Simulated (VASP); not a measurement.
# PtS2 in VASP: further runs, part 2 of 2

VASP 6.6.1. Earlier steps stand in the parts before.

## (4) Single point, PBE+D3(BJ)

Input file INCAR:

```
PREC = Accurate
ENCUT = 520
EDIFF = 1E-6
ISMEAR = 0
SIGMA = 0.02
LREAL = False
LASPH = True
NELM = 100
ALGO = Normal
ISIF = 2
LWAVE = False
LCHARG = False
LDIPOL = True
IDIPOL = 3
DIPOL = 0.5 0.5 0.500
GGA = PE
IVDW = 12
NBANDS = 18
```

Input file KPOINTS:

```
Automatic mesh
0
Gamma
  9 9 1
```

Input file POSCAR:

```
PtS2
1.0
    3.6360000000      0.0000000000      0.0000000000
   -1.8180000000      3.1488683682      0.0000000000
    0.0000000000      0.0000000000     30.8254864268
S Pt
2 1
Direct
    0.6666666667      0.3333333333      0.4597086650
    0.3333333333      0.6666666667      0.5402913350
    0.0000000000      0.0000000000      0.5000000000
```

Potentials or basis: VASP PAW PBE potentials, release 64 (S, Pt).

Run with:

```
$ cat potpaw_PBE.64/S/POTCAR potpaw_PBE.64/Pt/POTCAR > POTCAR
$ mpirun -np 1 vasp_std > vasp.out
```

OUTCAR:

```text
PREC = Accurate
   ENCUT = 520
   EDIFF = 1E-6
   ISMEAR = 0
   LREAL = False
   LASPH = True
   NELM = 100
   ISIF = 2
   GGA = PE
   IVDW = 12
 IVDW          = 12

 ion  position               nearest neighbor table
   1  0.667  0.333  0.460-   3 2.44   3 2.44   3 2.44
   2  0.333  0.667  0.540-   3 2.44   3 2.44   3 2.44
   3  0.000  0.000  0.500-   1 2.44   2 2.44   1 2.44   2 2.44   1 2.44   2 2.44

  LATTYP: Found a hexagonal cell.
 ALAT       =     3.6360000000
 C/A-ratio  =     8.4778565530

  Lattice vectors:

 A1 = (   3.6360000000,   0.0000000000,   0.0000000000)
 A2 = (  -1.8180000000,   3.1488683682,   0.0000000000)
 A3 = (   0.0000000000,   0.0000000000,  30.8254864268)

Analysis of symmetry for initial positions (statically):
=====================================================================
 Subroutine PRICEL returns:
 Original cell was already a primitive cell.

 Routine SETGRP: Setting up the symmetry group for a
 hexagonal supercell.

 Subroutine GETGRP returns: Found 12 space group operations
 (whereof 12 operations were pure point group operations)
 out of a pool of 24 trial point group operations.

The static configuration has the point symmetry D_3d.

Analysis of symmetry for dynamics (positions and initial velocities):
=====================================================================
 Subroutine PRICEL returns:
 Original cell was already a primitive cell.

 Routine SETGRP: Setting up the symmetry group for a
 hexagonal supercell.

 Subroutine GETGRP returns: Found 12 space group operations
 (whereof 12 operations were pure point group operations)
 out of a pool of 24 trial point group operations.

The dynamic configuration has the point symmetry D_3d.

 Subroutine INISYM returns: Found 12 space group operations
 (whereof 12 operations are pure point group operations),
 and found     1 'primitive' translations

----------------------------------------------------------------------------------------

                                     Primitive cell

  volume of cell :     352.9298

  direct lattice vectors                    reciprocal lattice vectors
     3.636000000  0.000000000  0.000000000     0.275027503  0.158787203  0.000000000
    -1.818000000  3.148868368  0.000000000     0.000000000  0.317574405  0.000000000
     0.000000000  0.000000000 30.825486427     0.000000000  0.000000000  0.032440688

  length of vectors
     3.636000000  3.636000000 30.825486427     0.317574405  0.317574405  0.032440688

  position of ions in fractional coordinates (direct lattice)
     0.666666667  0.333333333  0.459708665
     0.333333333  0.666666667  0.540291335
     0.000000000  0.000000000  0.500000000

  ion indices of the primitive-cell ions
   primitive index   ion index
                 1           1
                 2           2
                 3           3

----------------------------------------------------------------------------------------

 KPOINTS: Automatic mesh

Automatic generation of k-mesh.
 Grid dimensions read from file:
 generate k-points for:    9    9    1

 Generating k-lattice:

  Cartesian coordinates                     Fractional coordinates (reciprocal lattice)
     0.030558611  0.017643023  0.000000000     0.111111111 -0.000000000  0.000000000
[... 26 lines left out ...]
  0.333333  0.222222  0.000000     12.000000
  0.333333  0.333333  0.000000      2.000000
   k-points           NKPTS =     12   k-points in BZ     NKDIM =     12   number of bands    NBANDS=     18
   number of dos      NEDOS =    301   number of ions     NIONS =      3
   total plane-waves  NPLWV = 188160
   dimension x,y,z NGX =    28 NGY =   28 NGZ =  240
   dimension x,y,z NGXF=    56 NGYF=   56 NGZF=  480
   ions per type =               2   1
   NGX,Y,Z   is equivalent  to a cutoff of  12.80, 12.80, 12.94 a.u.
   NGXF,Y,Z  is equivalent  to a cutoff of  25.60, 25.60, 25.89 a.u.
 SYSTEM =  unknown system
   PREC   = accura    normal or accurate (medium, high low for compatibility)
   ISTART =      0    job   : 0-new  1-cont  2-samecut
   ICHARG =      2    charge: 1-file 2-atom 10-const
   ISPIN  =      1    spin polarized calculation?
   LNONCOLLINEAR =      F non collinear calculations
   LSORBIT =      F    spin-orbit coupling
   LASPH  =      T    aspherical Exc in radial PAW
   ENCUT  =  520.0 eV  38.22 Ry    6.18 a.u.   6.76  6.76 57.31*2*pi/ulx,y,z
   NELM   =    100;   NELMIN=  2; NELMDL= -5     # of ELM steps
   EDIFF  = 0.1E-05   stopping-criterion for ELM
   LREAL  =      F    real-space projection
   EDIFFG = 0.1E-04   stopping-criterion for IOM
   NSW    =      0    number of steps for IOM
   IBRION =     -1    ionic relax: 0-MD 1-quasi-New 2-CG
   NFREE  =      0    steps in history (QN), initial steepest desc. (CG)
   ISIF   =      2    stress and relaxation
   ISYM   =      2    0-nonsym 1-usesym 2-fastsym
   POTIM  = 0.5000    time-step for ionic-motion
   TEBEG  =    0.0;   TEEND  =   0.0 temperature during run
   PSTRESS=    0.0 pullay stress
   NELECT =      22.0000    total number of electrons
   NUPDOWN=      -1.0000    fix difference up-down
   EMIN   =  10.00;   EMAX   =-10.00  energy-range for DOS
   EFERMI =   0.00;   METHOD = LEGACY
   ISMEAR =     0;   SIGMA  =   0.02  broadening in eV -4-tet -1-fermi 0-gaus
   EFERMI_NEDOS =   21; number of points for ismear=-14 and -15
   IALGO  =     38    algorithm
   IMIX   =      4    mixing-type and parameters
     AMIX     =   0.40;   BMIX     =  1.00
     AMIX_MAG =   1.60;   BMIX_MAG =  1.00
  volume/ion in A,a.u.               =     117.64       793.90
  Fermi-wavevector in a.u.,A,eV,Ry     =   0.649112  1.226644  5.732765  0.421346
  Thomas-Fermi vector in A             =   1.717963
   LORBIT       =      0    0 simple, 1 ext, 2 COOP (PROOUT), +10 PAW based schemes
   GGA     = PE    functional components
   LHFCALC =     F    Hartree Fock is set to
   AEXX    =    0.0000 exact exchange contribution
   IVDW    =    12    specifies the selected vdW correction
   LEPSILON=     F    determine dielectric tensor
   LRPA    =     F    only Hartree local field effects (RPA)
 non-spin polarized calculation
 Gauss-broadening in eV      SIGMA  =   0.02
  energy-cutoff  :      520.00
  volume of cell :      352.93
 maximum number of plane-waves:      9526
 NGX is ok and might be reduce to    28

 number of electron      22.0000001 magnetization

 dipolmoment           0.000000      0.000000     -0.000000 electrons x Angstroem

 Free energy of the ion-electron system (eV)
  ---------------------------------------------------
  ext. energy  EPLUGINS =         0.00000000
  ---------------------------------------------------
  free energy    TOTEN  =       -15.40531697 eV

  energy without entropy =      -15.40531697  energy(sigma->0) =      -15.40531697

 E-fermi :  -4.4348     XC(G=0):  -2.1499

 val. band max:       -4.5313074085   @ k =   0.1111   0.0000   0.0000
 cond. band min:      -2.8003849025   @ k =   0.2222   0.0000   0.0000
 fundamental gap:      1.7309225060
 Fermi energy:        -4.4347648174

 k-point     1 :       0.0000    0.0000    0.0000
  band No.  band energies     occupation
      1     -18.1044      2.00000
      2     -16.0961      2.00000
      3      -9.6783      2.00000
      4      -9.6783      2.00000
      5      -9.3387      2.00000
      6      -7.1188      2.00000
[... 229 lines left out ...]
      5      -9.2522      2.00000
      6      -7.7340      2.00000
[... 10 lines left out ...]
     17       4.8428      0.00000
     18       4.8476      0.00000

------------------------ aborting loop because EDIFF is reached ----------------------------------------

 vacuum level on the upper side and lower side of the slab       (xc-potential included)        -0.006        -0.006

 Edisp (eV)   -0.78285

 E8    (eV) :    -0.3374

  FORCE on cell =-STRESS in cart. coord.  units (eV):
  Direction    XX          YY          ZZ          XY          YZ          ZX
  --------------------------------------------------------------------------------------
  -------------------------------------------------------------------------------------
  Total      -3.26754    -3.26754    -1.58148     0.00000     0.00000     0.00000
  in kB     -14.83347   -14.83347    -7.17935     0.00000     0.00000     0.00000
  external pressure =      -12.28 kB  Pullay stress =        0.00 kB

 VOLUME and BASIS-vectors are now :
 -----------------------------------------------------------------------------
  energy-cutoff  :      520.00
  volume of cell :      352.93
      direct lattice vectors                 reciprocal lattice vectors
     3.636000000  0.000000000  0.000000000     0.275027503  0.158787203  0.000000000
    -1.818000000  3.148868368  0.000000000     0.000000000  0.317574405  0.000000000
     0.000000000  0.000000000 30.825486427     0.000000000  0.000000000  0.032440688

 POSITION                                       TOTAL-FORCE (eV/Angst)
 -----------------------------------------------------------------------------------
      1.81800      1.04962     14.17074         0.000000     -0.000000      0.635753
     -0.00000      2.09925     16.65474        -0.000000      0.000000     -0.635753
      0.00000      0.00000     15.41274        -0.000000      0.000000      0.000000
 -----------------------------------------------------------------------------------
    total drift:                                0.000000     -0.000000      0.000000

  FREE ENERGIE OF THE ION-ELECTRON SYSTEM (eV)
  ---------------------------------------------------
  free  energy   TOTEN  =       -16.1881675061 eV

  energy  without entropy=      -16.1881675061  energy(sigma->0) =      -16.18816751

 vacuum level on the upper side and lower side of the slab         1.888         1.888
```

OSZICAR:

```text
N       E                     dE             d eps       ncg     rms          rms(c)
DAV:   1     0.178920986111E+03    0.17892E+03   -0.66607E+03   432   0.844E+02
DAV:   2     0.629569994827E+01   -0.17263E+03   -0.16129E+03   708   0.155E+02
DAV:   3    -0.163210899795E+02   -0.22617E+02   -0.22454E+02   556   0.710E+01
DAV:   4    -0.167723270040E+02   -0.45124E+00   -0.45050E+00   592   0.121E+01
DAV:   5    -0.167813211092E+02   -0.89941E-02   -0.89927E-02   608   0.164E+00    0.155E+01
DAV:   6    -0.157281250576E+02    0.10532E+01   -0.77837E+00   504   0.246E+01    0.107E+01
DAV:   7    -0.154543766650E+02    0.27375E+00   -0.21077E+00   496   0.137E+01    0.434E+00
DAV:   8    -0.154122602444E+02    0.42116E-01   -0.14815E-01   590   0.311E+00    0.993E-01
DAV:   9    -0.154048347648E+02    0.74255E-02   -0.28876E-02   572   0.149E+00    0.276E-01
DAV:  10    -0.154051562369E+02   -0.32147E-03   -0.26228E-03   564   0.329E-01    0.233E-01
DAV:  11    -0.154053741335E+02   -0.21790E-03   -0.64664E-04   542   0.225E-01    0.147E-01
DAV:  12    -0.154053498969E+02    0.24237E-04   -0.21833E-04   542   0.136E-01    0.141E-01
DAV:  13    -0.154053195461E+02    0.30351E-04   -0.51556E-05   606   0.380E-02    0.630E-02
DAV:  14    -0.154053168036E+02    0.27425E-05   -0.69505E-06   550   0.126E-02    0.366E-02
DAV:  15    -0.154053169674E+02   -0.16383E-06   -0.10435E-06   456   0.542E-03
   1 F= -.16188168E+02 E0= -.16188168E+02  d E =-.634684E-13
```

stdout:

```text
POSCAR found type information on POSCAR S Pt
 POSCAR found :  2 types and       3 ions
 scaLAPACK will be used
 LDA part: xc-table for (Slater+PW92), standard interpolation
 POSCAR, INCAR and KPOINTS ok, starting setup
 FFT: planning ... GRIDC
 FFT: planning ... GRID_SOFT
 FFT: planning ... GRID
 WAVECAR not read
 entering main loop
```

It took 77 s on 1 thread of Intel Xeon Platinum 8559C (Emerald Rapids), shared host; peak memory 0.46 GiB.

Results:

- Free energy: -16.1882 eV
- Largest force: 0.636 eV/Å
- Band gap on the k mesh: 1.73 eV (least direct gap 1.78 eV)
- Dispersion energy per atom: -0.261 eV

Forces on the atoms (eV/Å):
```
S    0.000  0.000  0.636
S    0.000  0.000 -0.636
Pt   0.000  0.000  0.000
```

Levels at points of the mesh, in eV from the valence-band top:
```
           k point  band 7  band 8  band 9  band 10  band 11  band 12  band 13  band 14  band 15  band 16
(0.00, 0.00, 0.00)   -2.59   -0.72   -0.52    -0.23    -0.23     3.05     3.05     5.33     5.92     6.21
```

Caveat: spin-orbit coupling is left out, which moves the levels of the heavy elements.

## (5) Single point, PBE+D3(BJ)

Input file INCAR:

```
SYSTEM = PtS2
PREC = Accurate
ENCUT = 520
EDIFF = 1E-7
ISMEAR = 0
SIGMA = 0.02
LREAL = .FALSE.
LASPH = .TRUE.
NELM = 80
ALGO = Normal
ISIF = 2
LWAVE = .FALSE.
LCHARG = .FALSE.
LDIPOL = .TRUE.
IDIPOL = 3
DIPOL = 0.5 0.5 0.500
GGA = PE
IVDW = 12
NBANDS = 18
```

Input file KPOINTS:

```
regular mesh
0
G
  9 9 1
  0 0 0
```

Input file POSCAR:

```
PtS2
1.0
    3.6360000000      0.0000000000      0.0000000000
   -1.8180000000      3.1488683682      0.0000000000
    0.0000000000      0.0000000000     30.8254864268
S Pt
2 1
Direct
    0.6666666667      0.3333333333      0.4583137154
    0.3333333333      0.6666666667      0.5416862846
    0.0000000000      0.0000000000      0.5000000000
```

Run with:

```
$ cat potpaw_PBE.64/S/POTCAR potpaw_PBE.64/Pt/POTCAR > POTCAR
$ mpirun -np 1 vasp_std > vasp.out
```

It took 1.8 min on 1 thread of Intel Xeon Platinum 8559C (Emerald Rapids), shared host; peak memory 0.49 GiB.

The run converged. Its results:

| Property | Result |
| --- | --- |
| Free energy | -16.1135 eV |
| Largest force | 1.093 eV/Å |
| Band gap on the k mesh | 1.68 eV (least direct gap 1.76 eV) |
| Dispersion energy per atom | -0.259 eV |

Forces in eV/Å, atoms in the order of the input:
```
S    0.000  0.000  1.093
S    0.000  0.000 -1.093
Pt   0.000  0.000  0.000
```

Levels at points of the mesh, in eV from the valence-band top:
```tsv
k point	band 7	band 8	band 9	band 10	band 11	band 12	band 13	band 14	band 15	band 16
(0.00, 0.00, 0.00)	-2.48	-0.80	-0.56	-0.17	-0.17	2.92	2.92	5.26	5.98	6.22
```

Caveat: spin-orbit coupling is left out, which moves the levels of the heavy elements.

## (6) Single point, PBE+D3(BJ)

This run uses another cell than the first one.

Input file INCAR:

```
SYSTEM = PtS2
ALGO = Normal
DIPOL = 0.5 0.5 0.500
EDIFF = 1E-6
ENCUT = 520
GGA = PE
IDIPOL = 3
ISIF = 2
ISMEAR = 0
IVDW = 12
LASPH = .TRUE.
LCHARG = .FALSE.
LDIPOL = .TRUE.
LREAL = .FALSE.
LWAVE = .FALSE.
NBANDS = 18
NELM = 100
PREC = Accurate
SIGMA = 0.02
```

Input file KPOINTS:

```
k-points
0
G
  9 9 1
  0 0 0
```

Input file POSCAR:

```
PtS2
1.0
    3.6830000000      0.0000000000      0.0000000000
   -1.8415000000      3.1895715621      0.0000000000
    0.0000000000      0.0000000000     30.8254864268
S Pt
2 1
Direct
    0.6666666667      0.3333333333      0.4618173098
    0.3333333333      0.6666666667      0.5381826902
    0.0000000000      0.0000000000      0.5000000000
```

Potentials or basis: VASP PAW PBE potentials, release 64 (S, Pt).

Run with:

```
$ cat potpaw_PBE.64/S/POTCAR potpaw_PBE.64/Pt/POTCAR > POTCAR
$ mpirun -np 1 vasp_std > vasp.out
```

Wall time 72 s (1 thread of Intel Xeon Platinum 8559C (Emerald Rapids), shared host); peak memory 0.48 GiB.

The run converged. Its results:

```
Free energy                : -16.1559 eV
Largest force              : 0.176 eV/Å
Band gap on the k mesh     : 1.65 eV (least direct gap 1.66 eV)
Dispersion energy per atom : -0.257 eV
```

Forces on the atoms (eV/Å):
```
S    0.000  0.000  0.176
S    0.000  0.000 -0.176
Pt   0.000  0.000  0.000
```

Levels at points of the mesh, in eV from the valence-band top:
```tsv
k point	band 8	band 9	band 10	band 11	band 12	band 13	band 14	band 15
(0.00, 0.00, 0.00)	-0.65	-0.52	-0.41	-0.41	3.03	3.03	5.28	5.82
```

Caveat: spin-orbit coupling is left out, which moves the levels of the heavy elements.

## (7) Overview

```csv
cell,gap on the mesh (eV),largest force (eV/Å)
"a = 3.636, b = 3.636, c = 30.825 Å, angles 90.0, 90.0, 120.0°, 3 atoms, atomic positions A",1.66,1.31
"a = 3.636, b = 3.636, c = 30.825 Å, angles 90.0, 90.0, 120.0°, 3 atoms, atomic positions B",1.74,0.14
"a = 3.636, b = 3.636, c = 30.825 Å, angles 90.0, 90.0, 120.0°, 3 atoms, atomic positions C",1.73,0.64
"a = 3.636, b = 3.636, c = 30.825 Å, angles 90.0, 90.0, 120.0°, 3 atoms, atomic positions D",1.68,1.09
"a = 3.683, b = 3.683, c = 30.825 Å, angles 90.0, 90.0, 120.0°, 3 atoms, atomic positions E",1.65,0.18
```

Alike in all rows: task single point; level PBE+D3(BJ); potentials or basis VASP PAW PBE potentials, release 64 (S, Pt); no spin polarisation; k mesh 9 × 9 × 1; cutoff (eV) 520; smearing gaussian 0.02 eV.

Caveats: spin-orbit coupling is left out, which moves the levels of the heavy elements.

Absolute energies hang on the potentials; compare differences alone.
